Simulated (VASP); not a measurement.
# Mo3H (Pmmm) in VASP: a series of runs

The runs below take Mo3H through single point, with PBE.

Program: VASP 6.6.1. These are calculated values, not measurements. Logs are shortened: lines on timing, memory, paths and dates and some standing lists are left out, and cuts for length are marked.

### Step 1. The cell of the first run

The structure is orthorhombic, space group Pmmm (No. 47). The conventional cell has a = 2.601 Å, b = 4.205 Å, c = 5.846 Å, α = 90.00°, β = 90.00°, γ = 90.00°. Within 2.7 Å of H (site symmetry mmm) lie 4 Mo at 1.94 Å and 2 H at 2.60 Å. Mo (site symmetry mm2) has 2 H at 1.94 Å and 4 Mo at 2.57 to 2.60 Å within 2.7 Å. Within 3.4 Å of Mo (site symmetry mmm) lie 6 Mo at 2.57 to 2.60 Å.

The cell was generated, and may not be a known phase.

### Step 2. Single point, PBE

INCAR

```
  PREC = Accurate
  ENCUT = 520
  EDIFF = 1E-7
  ISMEAR = 0
  SIGMA = 0.2
  LREAL = False
  LASPH = True
  NELM = 100
  ALGO = Normal
  ISIF = 2
  LWAVE = False
  LCHARG = False
  GGA = PE
  NBANDS = 30
```

KPOINTS

```
Automatic mesh
0
Gamma
  5 5 4
```

POSCAR

```
Mo3H
1.0
    2.6005323807      0.0000000000      0.0000000000
    0.0000000000      4.2047544439      0.0000000000
    0.0000000000      0.0000000000      5.8464096476
H Mo
1 3
Direct
    0.5000000000      0.5000000000      0.0000000000
    0.0000000000      0.5000000000      0.2470579007
    0.0000000000      0.5000000000      0.7529420993
    0.0000000000      0.0000000000      0.5000000000
```

Potentials or basis: VASP PAW PBE potentials, release 64 (H, Mo_sv).

Run with:

```sh
> cat potpaw_PBE.64/H/POTCAR potpaw_PBE.64/Mo_sv/POTCAR > POTCAR
> mpirun -np 1 vasp_std > vasp.out
```

OUTCAR:

```text
PREC = Accurate
   ENCUT = 520
   EDIFF = 1E-7
   ISMEAR = 0
   LREAL = False
   LASPH = True
   NELM = 100
   ISIF = 2
   GGA = PE

 ion  position               nearest neighbor table
   1  0.500  0.500  0.000-   2 1.94   3 1.94   2 1.94   3 1.94
   2  0.000  0.500  0.247-   1 1.94   1 1.94   4 2.57   4 2.57   3 2.89   3 2.96
   3  0.000  0.500  0.753-   1 1.94   1 1.94   4 2.57   4 2.57   2 2.89   2 2.96
   4  0.000  0.000  0.500-   2 2.57   3 2.57   2 2.57   3 2.57

  LATTYP: Found a simple orthorhombic cell.
 ALAT       =     2.6005323807
 B/A-ratio  =     1.6168821719
 C/A-ratio  =     2.2481587582

  Lattice vectors:

 A1 = (   2.6005323807,   0.0000000000,   0.0000000000)
 A2 = (   0.0000000000,   4.2047544439,   0.0000000000)
 A3 = (   0.0000000000,   0.0000000000,   5.8464096476)

Analysis of symmetry for initial positions (statically):
=====================================================================
 Subroutine PRICEL returns:
 Original cell was already a primitive cell.

 Routine SETGRP: Setting up the symmetry group for a
 simple orthorhombic supercell.

 Subroutine GETGRP returns: Found  8 space group operations
 (whereof  8 operations were pure point group operations)
 out of a pool of  8 trial point group operations.

The static configuration has the point symmetry D_2h.

Analysis of symmetry for dynamics (positions and initial velocities):
=====================================================================
 Subroutine PRICEL returns:
 Original cell was already a primitive cell.

 Routine SETGRP: Setting up the symmetry group for a
 simple orthorhombic supercell.

 Subroutine GETGRP returns: Found  8 space group operations
 (whereof  8 operations were pure point group operations)
 out of a pool of  8 trial point group operations.

The dynamic configuration has the point symmetry D_2h.

 Subroutine INISYM returns: Found  8 space group operations
 (whereof  8 operations are pure point group operations),
 and found     1 'primitive' translations

----------------------------------------------------------------------------------------

                                     Primitive cell

  volume of cell :      63.9282

  direct lattice vectors                    reciprocal lattice vectors
     2.600532381  0.000000000  0.000000000     0.384536646  0.000000000  0.000000000
     0.000000000  4.204754444  0.000000000     0.000000000  0.237826017  0.000000000
     0.000000000  0.000000000  5.846409648     0.000000000  0.000000000  0.171045147

  length of vectors
     2.600532381  4.204754444  5.846409648     0.384536646  0.237826017  0.171045147

  position of ions in fractional coordinates (direct lattice)
     0.500000000  0.500000000  0.000000000
     0.000000000  0.500000000  0.247057901
     0.000000000  0.500000000  0.752942099
     0.000000000  0.000000000  0.500000000

  ion indices of the primitive-cell ions
   primitive index   ion index
                 1           1
                 2           2
                 3           3
                 4           4

----------------------------------------------------------------------------------------

 KPOINTS: Automatic mesh

Automatic generation of k-mesh.
 Grid dimensions read from file:
 generate k-points for:    5    5    4

 Generating k-lattice:

  Cartesian coordinates                     Fractional coordinates (reciprocal lattice)
     0.076907329  0.000000000  0.000000000     0.200000000  0.000000000  0.000000000
     0.000000000  0.047565203  0.000000000     0.000000000  0.200000000  0.000000000
     0.000000000  0.000000000  0.042761287     0.000000000  0.000000000  0.250000000

  Length of vectors
     0.076907329  0.047565203  0.042761287

  Shift w.r.t. Gamma in fractional coordinates (k-lattice)
     0.000000000  0.000000000  0.000000000

 Subroutine IBZKPT returns following result:
 ===========================================

 Found     27 irreducible k-points:

 Following reciprocal coordinates:
            Coordinates               Weight
  0.000000  0.000000  0.000000      1.000000
  0.200000  0.000000  0.000000      2.000000
  0.400000  0.000000  0.000000      2.000000
  0.000000  0.200000  0.000000      2.000000
  0.200000  0.200000  0.000000      4.000000
  0.400000  0.200000  0.000000      4.000000
[... 16 lines left out ...]
  0.200000  0.200000  0.500000      4.000000
  0.400000  0.200000  0.500000      4.000000
 [... further k-points ...]
   k-points           NKPTS =     27   k-points in BZ     NKDIM =     27   number of bands    NBANDS=     30
   number of dos      NEDOS =    301   number of ions     NIONS =      4
   total plane-waves  NPLWV =  30720
   dimension x,y,z NGX =    20 NGY =   32 NGZ =   48
   dimension x,y,z NGXF=    40 NGYF=   64 NGZF=   96
   ions per type =               1   3
   NGX,Y,Z   is equivalent  to a cutoff of  12.79, 12.65, 13.65 a.u.
   NGXF,Y,Z  is equivalent  to a cutoff of  25.57, 25.30, 27.30 a.u.
 SYSTEM =  unknown system
   PREC   = accura    normal or accurate (medium, high low for compatibility)
   ISTART =      0    job   : 0-new  1-cont  2-samecut
   ICHARG =      2    charge: 1-file 2-atom 10-const
   ISPIN  =      1    spin polarized calculation?
   LNONCOLLINEAR =      F non collinear calculations
   LSORBIT =      F    spin-orbit coupling
   LASPH  =      T    aspherical Exc in radial PAW
   ENCUT  =  520.0 eV  38.22 Ry    6.18 a.u.   4.84  7.82 10.87*2*pi/ulx,y,z
   NELM   =    100;   NELMIN=  2; NELMDL= -5     # of ELM steps
   EDIFF  = 0.1E-06   stopping-criterion for ELM
   LREAL  =      F    real-space projection
   EDIFFG = 0.1E-05   stopping-criterion for IOM
   NSW    =      0    number of steps for IOM
   IBRION =     -1    ionic relax: 0-MD 1-quasi-New 2-CG
   NFREE  =      0    steps in history (QN), initial steepest desc. (CG)
   ISIF   =      2    stress and relaxation
   ISYM   =      2    0-nonsym 1-usesym 2-fastsym
   POTIM  = 0.5000    time-step for ionic-motion
   TEBEG  =    0.0;   TEEND  =   0.0 temperature during run
   PSTRESS=    0.0 pullay stress
   NELECT =      43.0000    total number of electrons
   NUPDOWN=      -1.0000    fix difference up-down
   EMIN   =  10.00;   EMAX   =-10.00  energy-range for DOS
   EFERMI =   0.00;   METHOD = LEGACY
   ISMEAR =     0;   SIGMA  =   0.20  broadening in eV -4-tet -1-fermi 0-gaus
   EFERMI_NEDOS =   21; number of points for ismear=-14 and -15
   IALGO  =     38    algorithm
   IMIX   =      4    mixing-type and parameters
     AMIX     =   0.40;   BMIX     =  1.00
     AMIX_MAG =   1.60;   BMIX_MAG =  1.00
  volume/ion in A,a.u.               =      15.98       107.85
  Fermi-wavevector in a.u.,A,eV,Ry     =   1.434389  2.710602 27.993602  2.057472
  Thomas-Fermi vector in A             =   2.553803
   LORBIT       =      0    0 simple, 1 ext, 2 COOP (PROOUT), +10 PAW based schemes
   GGA     = PE    functional components
   LHFCALC =     F    Hartree Fock is set to
   AEXX    =    0.0000 exact exchange contribution
   IVDW    =     0    specifies the selected vdW correction
   LEPSILON=     F    determine dielectric tensor
   LRPA    =     F    only Hartree local field effects (RPA)
 non-spin polarized calculation
 Gauss-broadening in eV      SIGMA  =   0.20
  energy-cutoff  :      520.00
  volume of cell :       63.93
 maximum number of plane-waves:      1736
 NGX is ok and might be reduce to    20

 number of electron      42.9999997 magnetization

 Free energy of the ion-electron system (eV)
  ---------------------------------------------------
  ext. energy  EPLUGINS =         0.00000000
  ---------------------------------------------------
  free energy    TOTEN  =       -32.46385927 eV

  energy without entropy =      -32.40779756  energy(sigma->0) =      -32.43582841

 E-fermi :   8.3495     XC(G=0): -11.4807

 val. band max:        8.3470648362   @ k =   0.2000   0.0000   0.5000
 cond. band min:       8.4533056001   @ k =   0.2000   0.2000   0.5000
 fundamental gap:      0.1062407640
 Fermi energy:         8.3494615232

 k-point     1 :       0.0000    0.0000    0.0000
  band No.  band energies     occupation
      1     -52.7089      2.00000
      2     -52.5563      2.00000
      3     -52.3644      2.00000
      4     -27.3852      2.00000
      5     -27.0446      2.00000
      6     -26.8029      2.00000
[... 22 lines left out ...]
     29      11.7791      0.00000
     30      12.1690      0.00000

 k-point     2 :       0.2000    0.0000    0.0000
  band No.  band energies     occupation
      1     -52.6415      2.00000
      2     -52.4913      2.00000
      3     -52.3007      2.00000
      4     -27.3168      2.00000
      5     -26.9706      2.00000
      6     -26.7439      2.00000
[... 22 lines left out ...]
     29      12.3038      0.00000
     30      13.8815      0.00000

 k-point     3 :       0.4000    0.0000    0.0000
  band No.  band energies     occupation
      1     -52.5303      2.00000
      2     -52.3841      2.00000
      3     -52.1958      2.00000
      4     -27.3468      2.00000
      5     -27.2043      2.00000
      6     -27.1853      2.00000
[... 22 lines left out ...]
     29      13.9491      0.00000
     30      15.1484      0.00000

 k-point     4 :       0.0000    0.2000    0.0000
  band No.  band energies     occupation
      1     -52.6832      2.00000
      2     -52.5561      2.00000
      3     -52.3912      2.00000
      4     -27.4270      2.00000
      5     -26.9927      2.00000
      6     -26.9330      2.00000
[... 22 lines left out ...]
     29      11.8447      0.00000
     30      11.9565      0.00000

 k-point     5 :       0.2000    0.2000    0.0000
  band No.  band energies     occupation
      1     -52.6161      2.00000
      2     -52.4911      2.00000
      3     -52.3273      2.00000
      4     -27.3541      2.00000
      5     -26.9298      2.00000
      6     -26.8653      2.00000
[... 22 lines left out ...]
     29      11.8445      0.00000
     30      13.0471      0.00000
[... 526 lines left out ...]
     29      12.8385      0.00000
     30      15.8476      0.00000

 k-point    22 :       0.0000    0.2000    0.5000
  band No.  band energies     occupation
      1     -52.6601      2.00000
      2     -52.5884      2.00000
      3     -52.3822      2.00000
      4     -27.3471      2.00000
      5     -27.0586      2.00000
      6     -26.7652      2.00000
[... 22 lines left out ...]
     29      12.1501      0.00000
     30      13.2602      0.00000

 k-point    23 :       0.2000    0.2000    0.5000
  band No.  band energies     occupation
      1     -52.5936      2.00000
      2     -52.5224      2.00000
      3     -52.3186      2.00000
      4     -27.2790      2.00000
      5     -26.9922      2.00000
      6     -26.7021      2.00000
[... 22 lines left out ...]
     29      10.8591      0.00000
     30      15.1591      0.00000

 k-point    24 :       0.4000    0.2000    0.5000
  band No.  band energies     occupation
      1     -52.4839      2.00000
      2     -52.4136      2.00000
      3     -52.2136      2.00000
      4     -27.2791      2.00000
      5     -27.2419      2.00000
      6     -27.1665      2.00000
[... 22 lines left out ...]
     29      12.7366      0.00000
     30      15.8722      0.00000

 [... further k-points ...]

------------------------ aborting loop because EDIFF is reached ----------------------------------------

  FORCE on cell =-STRESS in cart. coord.  units (eV):
  Direction    XX          YY          ZZ          XY          YZ          ZX
  --------------------------------------------------------------------------------------
  -------------------------------------------------------------------------------------
  Total        0.1425073      0.1076100      0.1119195     -0.0000000      0.0000000      0.0000000
  in kB        3.5715410      2.6969376      2.8049433     -0.0000000      0.0000000      0.0000000
  external PRESSURE =       3.0244740 kB  Pullay stress =       0.0000000 kB

 VOLUME and BASIS-vectors are now :
 -----------------------------------------------------------------------------
  energy-cutoff  :      520.00
  volume of cell :       63.93
      direct lattice vectors                 reciprocal lattice vectors
     2.600532381  0.000000000  0.000000000     0.384536646  0.000000000  0.000000000
     0.000000000  4.204754444  0.000000000     0.000000000  0.237826017  0.000000000
     0.000000000  0.000000000  5.846409648     0.000000000  0.000000000  0.171045147

 POSITION                                       TOTAL-FORCE (eV/Angst)
 -----------------------------------------------------------------------------------
      1.30027      2.10238      0.00000        -0.000000      0.000000      0.000000
      0.00000      2.10238      1.44440        -0.000000      0.000000     -0.002472
      0.00000      2.10238      4.40201         0.000000      0.000000      0.002472
      0.00000      0.00000      2.92320        -0.000000      0.000000      0.000000
 -----------------------------------------------------------------------------------
    total drift:                                0.000000      0.000000      0.000000

  FREE ENERGIE OF THE ION-ELECTRON SYSTEM (eV)
  ---------------------------------------------------
  free  energy   TOTEN  =       -32.4638592708 eV

  energy  without entropy=      -32.4077975565  energy(sigma->0) =      -32.43582841
```

Wall time 24 s (1 thread of Intel Xeon 6975P-C (Granite Rapids), shared host); peak memory 0.19 GiB.

Results:

- Free energy: -32.4639 eV
- Pressure: 0.3 GPa
- Band gap on the k mesh: zero (an odd number of electrons rules out a gap without spin polarisation)

Forces on the atoms (eV/Å):
```
H    0.000  0.000  0.000
Mo   0.000  0.000 -0.002
Mo   0.000  0.000  0.002
Mo   0.000  0.000  0.000
```

Stress tensor (GPa, compression positive):
```
0.36 0.00 0.00
0.00 0.27 0.00
0.00 0.00 0.28
```

Levels at points of the mesh, in eV from the Fermi level:
| k point | band 19 | band 20 | band 21 | band 22 | band 23 | band 24 | band 25 | band 26 |
| --- | --- | --- | --- | --- | --- | --- | --- | --- |
| (0.00, 0.00, 0.00) | -2.02 | -2.00 | -1.54 | 1.02 | 1.26 | 2.17 | 2.50 | 2.80 |
| (0.00, 0.00, 0.50) | -2.49 | -2.35 | -0.88 | 0.70 | 1.06 | 1.66 | 2.18 | 2.38 |

Caveat: the k points lie up to 0.48 Å⁻¹ apart, too coarse for converged energies and pressures of a metal.

### Step 3. Single point, PBE

This run uses another cell than the first one, of 13.52 Å³/atom.

INCAR

```
PREC = Accurate
ENCUT = 520
EDIFF = 1E-6
ISMEAR = 0
SIGMA = 0.2
LREAL = False
LASPH = True
NELM = 80
ALGO = Normal
ISIF = 2
LWAVE = False
LCHARG = False
GGA = PE
NBANDS = 30
```

KPOINTS

```
regular mesh
0
Gamma
  8 7 2
```

POSCAR

```
Mo3H
1.0
    2.5156028284      0.0000000000      0.0000000000
    0.0000000000      2.6552012503      0.0000000000
    0.0000000000      0.0000000000      8.0949491420
H Mo
1 3
Direct
    0.0000000000      0.0000000000      0.0000000000
    0.0000000000      0.5000000000      0.1838400721
    0.0000000000      0.0000000000      0.5000000000
    0.0000000000      0.5000000000      0.8161599279
```

Potentials or basis: VASP PAW PBE potentials, release 64 (H, Mo_sv).

Run with:

```sh
> cat potpaw_PBE.64/H/POTCAR potpaw_PBE.64/Mo_sv/POTCAR > POTCAR
> mpirun -np 1 vasp_std > vasp.out
```

Run time: 24 s. Hardware: 1 thread of Intel Xeon 6975P-C (Granite Rapids), shared host; peak memory 0.19 GiB.

It converged, with:

```yaml
Free_energy: -33.2159 eV
Pressure: 0.4 GPa
Largest_force: 0.011 eV/Å
Band_gap_on_the_k_mesh: zero (an odd number of electrons rules out a gap without spin polarisation)
```

Forces in eV/Å, atoms in the order of the input:
```
H    0.000  0.000  0.000
Mo   0.000  0.000  0.011
Mo   0.000  0.000  0.000
Mo   0.000  0.000 -0.011
```

Stress tensor (GPa, compression positive):
```
0.11 0.00 0.00
0.00 1.00 0.00
0.00 0.00 0.22
```

Levels at points of the mesh, in eV from the Fermi level:
```
           k point  band 17  band 18  band 19  band 20  band 21  band 22  band 23  band 24  band 25  band 26
(0.00, 0.00, 0.00)    -3.88    -3.84    -3.51    -2.34    -1.31     0.72     1.12     1.95     2.19     3.32
(0.50, 0.00, 0.00)    -2.58    -1.75    -0.64    -0.49     0.05     0.22     0.43     0.58     1.44     1.52
(0.00, 0.00, 0.50)    -4.10    -3.69    -3.54    -2.04    -1.16     0.33     1.64     2.05     2.70     2.90
(0.50, 0.00, 0.50)    -2.79    -2.55    -2.20    -0.74     0.12     0.28     0.66     1.18     2.45     2.68
```

Caveat: the k points lie up to 0.39 Å⁻¹ apart, too coarse for converged energies and pressures of a metal.

The gap in the log of VASP goes by the Fermi energy; the results here count the filled bands.